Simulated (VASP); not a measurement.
Crystal: Ti2TeS.

```
Ti Te S
1.0
     3.23494    0.00000    0.00000
    -1.61747    2.80154    0.00000
     0.00000    0.00000    8.79264
Ti Te S
2 1 1
Direct
  0.66667 0.33333 0.31000
  0.66667 0.33333 0.69000
  0.00000 0.00000 0.50000
  0.66667 0.33333 0.00000
```

The cell was built from a structure type or drawn by symmetry, and may not be a known phase.

```yaml
Program: VASP 6.6.1
Task: relaxation of cell and atoms
Functional: PBE
Potentials_or_basis: VASP PAW PBE potentials, release 64 (Ti_sv, Te, S)
Cutoff: 500 eV
k_mesh: 5 × 5 × 2
Occupations: gaussian, width 0.15 eV
Spin: collinear spin
Starting_moments: "[1.0, 1.0, 0.0, 0.0] μB"
```

At the start: pressure 15.1 GPa; volume 19.92 Å³/atom.

Q: Where does the relaxation end?

A: Over 12 steps the energy falls by 732.8 meV/atom and the volume is 22.88 Å³/atom (+14.8 %); space group P-6m2 (No. 187, to 0.1 Å) before and after; moment 0.03 μB per cell.

The path:
```tsv
step	energy change (eV)	largest force (eV/Å)	pressure (GPa)	volume (Å³)
1	0.0000	5.0807	15.09	79.69
2	-1.8067	1.3891	-10.12	103.10
3	-1.8099	1.5832	-9.01	100.41
4	-1.5823	5.9887	9.72	94.04
5	-2.8610	0.1060	-3.77	97.26
6	-2.8645	0.2281	-3.48	97.15
7	-2.8654	0.3162	-3.26	97.08
8	-2.9266	0.2738	0.18	91.28
9	-2.9280	0.1915	-0.32	91.99
10	-2.9296	0.0007	0.18	91.55
11	-2.9297	0.0369	0.09	91.63
12	-2.9314	0.0025	-0.08	91.52
```

Final structure:
```
Ti Te S
1.0
     3.60708    0.00000    0.00000
    -1.80354    3.12382    0.00000
     0.00000    0.00000    8.12211
Ti Te S
2 1 1
Cartesian
  1.8035 1.0413 2.2311
  1.8035 1.0413 5.8910
  0.0000 0.0000 4.0611
  1.8035 1.0413 0.0000
```

Caveat: the k points lie up to 0.40 Å⁻¹ apart in the final cell.

Cost: the PBE cell relaxation behind this (4 atoms in its input) took 14 min of wall time on one MPI rank of Intel Xeon 8259CL. Launch command: `mpirun -np 1 vasp_std > vasp.out`. The host was shared with other jobs.
